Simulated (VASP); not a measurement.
# Rb2Sb6Pd (Fm-3m) in VASP: single point with PBE

Aim: the single point of Rb2Sb6Pd with PBE.

All numbers are computed with VASP 6.6.1; they aren't measurements. Logs are shortened: lines on timing, memory, paths and dates and some standing lists are left out, and cuts for length are marked.

**1. The cell of the first run**

It takes space group Fm-3m (No. 225, cubic). Conventional cell: a = 10.018 Å, b = 10.018 Å, c = 10.018 Å, α = 90.00°, β = 90.00°, γ = 90.00°. Within 3.3 Å of Pd (site symmetry m-3m) lie 6 Sb at 2.50 Å. Rb (site symmetry -43m) has 12 Sb at 3.54 Å and 4 Pd at 4.34 Å within 4.7 Å. Sb (site symmetry 4mm) has 1 Pd at 2.50 Å within 3.3 Å.

**2. Single point, PBE**

INCAR

```
  PREC = Accurate
  ENCUT = 520
  EDIFF = 1E-6
  ISMEAR = -1
  SIGMA = 0.0219
  LREAL = False
  LASPH = True
  NELM = 80
  ALGO = Normal
  ISIF = 2
  LWAVE = False
  LCHARG = True
  GGA = PE
  LELF = True
  LVHAR = True
  NBANDS = 39
```

KPOINTS

```
regular mesh
0
Gamma
  6 6 6
```

POSCAR

```
Rb2Sb6Pd
1.0
    0.0000000000      5.0088970000      5.0088970000
    5.0088970000      0.0000000000      5.0088970000
    5.0088970000      5.0088970000      0.0000000000
Pd Rb Sb
1 2 6
Direct
    0.0000000000      0.0000000000      0.0000000000
    0.2500000000      0.2500000000      0.2500000000
    0.7500000000      0.7500000000      0.7500000000
    0.7500000000      0.2500000000      0.2500000000
    0.2500000000      0.7500000000      0.2500000000
    0.2500000000      0.7500000000      0.7500000000
    0.7500000000      0.2500000000      0.7500000000
    0.2500000000      0.2500000000      0.7500000000
    0.7500000000      0.7500000000      0.2500000000
```

Potentials or basis: VASP PAW PBE potentials, release 64 (Pd, Rb_sv, Sb).

Started as:

```sh
$ cat potpaw_PBE.64/Pd/POTCAR potpaw_PBE.64/Rb_sv/POTCAR potpaw_PBE.64/Sb/POTCAR > POTCAR
$ mpirun -np 1 vasp_std > vasp.out
```

OUTCAR:

```text
PREC = Accurate
   ENCUT = 520
   EDIFF = 1E-6
   ISMEAR = -1
   LREAL = False
   LASPH = True
   NELM = 80
   ISIF = 2
   GGA = PE

 ion  position               nearest neighbor table
   1  0.000  0.000  0.000-   4 2.50   5 2.50   6 2.50   7 2.50   8 2.50   9 2.50   3 4.34   3 4.34
                             2 4.34   3 4.34   3 4.34   2 4.34   2 4.34   2 4.34
   2  0.250  0.250  0.250-   4 3.54   5 3.54   8 3.54   6 3.54   7 3.54   8 3.54   5 3.54   6 3.54
                             9 3.54   4 3.54   7 3.54   9 3.54   1 4.34   1 4.34   1 4.34   1 4.34
   3  0.750  0.750  0.750-   6 3.54   7 3.54   9 3.54   4 3.54   5 3.54   9 3.54   4 3.54   7 3.54
                             8 3.54   5 3.54   6 3.54   8 3.54   1 4.34   1 4.34   1 4.34   1 4.34
   4  0.750  0.250  0.250-   1 2.50   2 3.54   7 3.54   9 3.54   3 3.54   7 3.54   8 3.54   3 3.54
                             5 3.54   9 3.54   2 3.54   5 3.54   8 3.54
   5  0.250  0.750  0.250-   1 2.50   2 3.54   6 3.54   9 3.54   3 3.54   6 3.54   8 3.54   2 3.54
                             4 3.54   8 3.54   3 3.54   4 3.54   9 3.54
   6  0.250  0.750  0.750-   1 2.50   3 3.54   5 3.54   8 3.54   2 3.54   5 3.54   9 3.54   2 3.54
                             7 3.54   8 3.54   3 3.54   7 3.54   9 3.54
   7  0.750  0.250  0.750-   1 2.50   3 3.54   4 3.54   8 3.54   2 3.54   4 3.54   9 3.54   3 3.54
                             6 3.54   9 3.54   2 3.54   6 3.54   8 3.54
   8  0.250  0.250  0.750-   1 2.50   2 3.54   6 3.54   7 3.54   2 3.54   4 3.54   5 3.54   3 3.54
                             5 3.54   6 3.54   3 3.54   4 3.54   7 3.54
   9  0.750  0.750  0.250-   1 2.50   3 3.54   4 3.54   5 3.54   3 3.54   6 3.54   7 3.54   2 3.54
                             4 3.54   7 3.54   2 3.54   5 3.54   6 3.54

  LATTYP: Found a face centered cubic cell.
 ALAT       =    10.0177940000

  Lattice vectors:

 A1 = (   0.0000000000,   5.0088970000,   5.0088970000)
 A2 = (   5.0088970000,   0.0000000000,   5.0088970000)
 A3 = (   5.0088970000,   5.0088970000,   0.0000000000)

Analysis of symmetry for initial positions (statically):
=====================================================================
 Subroutine PRICEL returns:
 Original cell was already a primitive cell.

 Routine SETGRP: Setting up the symmetry group for a
 face centered cubic supercell.

 Subroutine GETGRP returns: Found 48 space group operations
 (whereof 48 operations were pure point group operations)
 out of a pool of 48 trial point group operations.

The static configuration has the point symmetry O_h .

Analysis of symmetry for dynamics (positions and initial velocities):
=====================================================================
 Subroutine PRICEL returns:
 Original cell was already a primitive cell.

 Routine SETGRP: Setting up the symmetry group for a
[... 124 lines left out ...]
   EMIN   =  10.00;   EMAX   =-10.00  energy-range for DOS
   EFERMI =   0.00;   METHOD = LEGACY
   ISMEAR =    -1;   SIGMA  =   0.02  broadening in eV -4-tet -1-fermi 0-gaus
   EFERMI_NEDOS =   21; number of points for ismear=-14 and -15
   IALGO  =     38    algorithm
   IMIX   =      4    mixing-type and parameters
     AMIX     =   0.40;   BMIX     =  1.00
     AMIX_MAG =   1.60;   BMIX_MAG =  1.00
  volume/ion in A,a.u.               =      27.93       188.46
  Fermi-wavevector in a.u.,A,eV,Ry     =   1.004150  1.897569 13.718997  1.008318
  Thomas-Fermi vector in A             =   2.136748
   LORBIT       =      0    0 simple, 1 ext, 2 COOP (PROOUT), +10 PAW based schemes
   GGA     = PE    functional components
   LHFCALC =     F    Hartree Fock is set to
   AEXX    =    0.0000 exact exchange contribution
   IVDW    =     0    specifies the selected vdW correction
   LEPSILON=     F    determine dielectric tensor
   LRPA    =     F    only Hartree local field effects (RPA)
 non-spin polarized calculation
  energy-cutoff  :      520.00
  volume of cell :      251.34
 maximum number of plane-waves:      6782
 NGX is ok and might be reduce to    54

 number of electron      58.0000001 magnetization

 Free energy of the ion-electron system (eV)
  ---------------------------------------------------
  ext. energy  EPLUGINS =         0.00000000
  ---------------------------------------------------
  free energy    TOTEN  =       -30.62608860 eV

  energy without entropy =      -30.61642386  energy(sigma->0) =      -30.62125623

 E-fermi :   6.2102     XC(G=0):  -9.7382

 val. band max:        6.1769280835   @ k =   0.5000   0.3333   0.0000
 cond. band min:       6.2202055618   @ k =  -0.3333   0.5000   0.1667
 fundamental gap:      0.0432774783
 Fermi energy:         6.2101957630

 k-point     1 :       0.0000    0.0000    0.0000
  band No.  band energies     occupation
      1     -20.4603      2.00000
      2     -20.4511      2.00000
      3      -5.2278      2.00000
      4      -4.8636      2.00000
      5      -4.8636      2.00000
      6      -4.8636      2.00000
[... 661 lines left out ...]
     38      11.3937      0.00000
     39      11.6140      0.00000

------------------------ aborting loop because EDIFF is reached ----------------------------------------

  FORCE on cell =-STRESS in cart. coord.  units (eV):
  Direction    XX          YY          ZZ          XY          YZ          ZX
  --------------------------------------------------------------------------------------
  -------------------------------------------------------------------------------------
  Total       13.2410307     13.2410307     13.2410307      0.0000000      0.0000000     -0.0000000
  in kB       84.4065357     84.4065357     84.4065357      0.0000000      0.0000000     -0.0000000
  external PRESSURE =      84.4065357 kB  Pullay stress =       0.0000000 kB

 VOLUME and BASIS-vectors are now :
 -----------------------------------------------------------------------------
  energy-cutoff  :      520.00
  volume of cell :      251.34
      direct lattice vectors                 reciprocal lattice vectors
     0.000000000  5.008897000  5.008897000    -0.099822376  0.099822376  0.099822376
     5.008897000  0.000000000  5.008897000     0.099822376 -0.099822376  0.099822376
     5.008897000  5.008897000  0.000000000     0.099822376  0.099822376 -0.099822376

 POSITION                                       TOTAL-FORCE (eV/Angst)
 -----------------------------------------------------------------------------------
      0.00000      0.00000      0.00000         0.000000     -0.000000     -0.000000
      2.50445      2.50445      2.50445         0.000000      0.000000      0.000000
      7.51335      7.51335      7.51335        -0.000000     -0.000000     -0.000000
      2.50445      5.00890      5.00890         2.253624     -0.000000      0.000000
      5.00890      2.50445      5.00890         0.000000      2.253624      0.000000
      7.51335      5.00890      5.00890        -2.253624     -0.000000      0.000000
      5.00890      7.51335      5.00890         0.000000     -2.253624      0.000000
      5.00890      5.00890      2.50445         0.000000     -0.000000      2.253624
      5.00890      5.00890      7.51335         0.000000     -0.000000     -2.253624
 -----------------------------------------------------------------------------------
    total drift:                                0.000000      0.000000      0.000000

  FREE ENERGIE OF THE ION-ELECTRON SYSTEM (eV)
  ---------------------------------------------------
  free  energy   TOTEN  =       -30.6260886008 eV

  energy  without entropy=      -30.6164238639  energy(sigma->0) =      -30.62125623
```

OSZICAR:

```text
N       E                     dE             d eps       ncg     rms          rms(c)
DAV:   1     0.375855733715E+03    0.37586E+03   -0.22197E+04  1248   0.124E+03
DAV:   2     0.163417818643E+01   -0.37422E+03   -0.36283E+03  1558   0.242E+02
DAV:   3    -0.301093989509E+02   -0.31744E+02   -0.31218E+02  1614   0.737E+01
DAV:   4    -0.309653632326E+02   -0.85596E+00   -0.85253E+00  1829   0.116E+01
DAV:   5    -0.309912180790E+02   -0.25855E-01   -0.25845E-01  1683   0.169E+00    0.141E+01
DAV:   6    -0.307759870402E+02    0.21523E+00   -0.17040E+00  1458   0.897E+00    0.834E+00
DAV:   7    -0.306900951813E+02    0.85892E-01   -0.82557E-01  1419   0.739E+00    0.438E+00
DAV:   8    -0.306272047767E+02    0.62890E-01   -0.14620E-01  1403   0.278E+00    0.466E-01
DAV:   9    -0.306264382897E+02    0.76649E-03   -0.35907E-02  1430   0.103E+00    0.247E-01
DAV:  10    -0.306260597618E+02    0.37853E-03   -0.58938E-03  1388   0.541E-01    0.594E-02
DAV:  11    -0.306260907476E+02   -0.30986E-04   -0.18855E-04  1555   0.811E-02    0.339E-02
DAV:  12    -0.306260878377E+02    0.29100E-05   -0.41347E-05  1599   0.399E-02    0.846E-03
DAV:  13    -0.306260886008E+02   -0.76311E-06   -0.53310E-06  1396   0.940E-03
   1 F= -.30626089E+02 E0= -.30621256E+02  d E =-.966474E-02
```

stdout:

```text
POSCAR found type information on POSCAR PdRbSb
 POSCAR found :  3 types and       9 ions
 scaLAPACK will be used
 LDA part: xc-table for (Slater+PW92), standard interpolation
 POSCAR, INCAR and KPOINTS ok, starting setup
 FFT: planning ... GRIDC
 FFT: planning ... GRID_SOFT
 FFT: planning ... GRID
 WAVECAR not read
 entering main loop
```

Run time: 6.5 min. Hardware: 1 thread of Intel Xeon Platinum 8259CL at 2.50GHz (Skylake/Cascade Lake), shared host; peak memory 0.48 GiB.

What came out:

* Free energy: -30.6261 eV
* Pressure: 8.4 GPa
* Band gap on the k mesh: zero (bands 29 and 30 overlap by 0.95 eV)

Caveat: the cell stands under pressure; spin-orbit coupling is left out, which moves the levels of the heavy elements.

The gap in the log of VASP goes by the Fermi energy; the results here count the filled bands.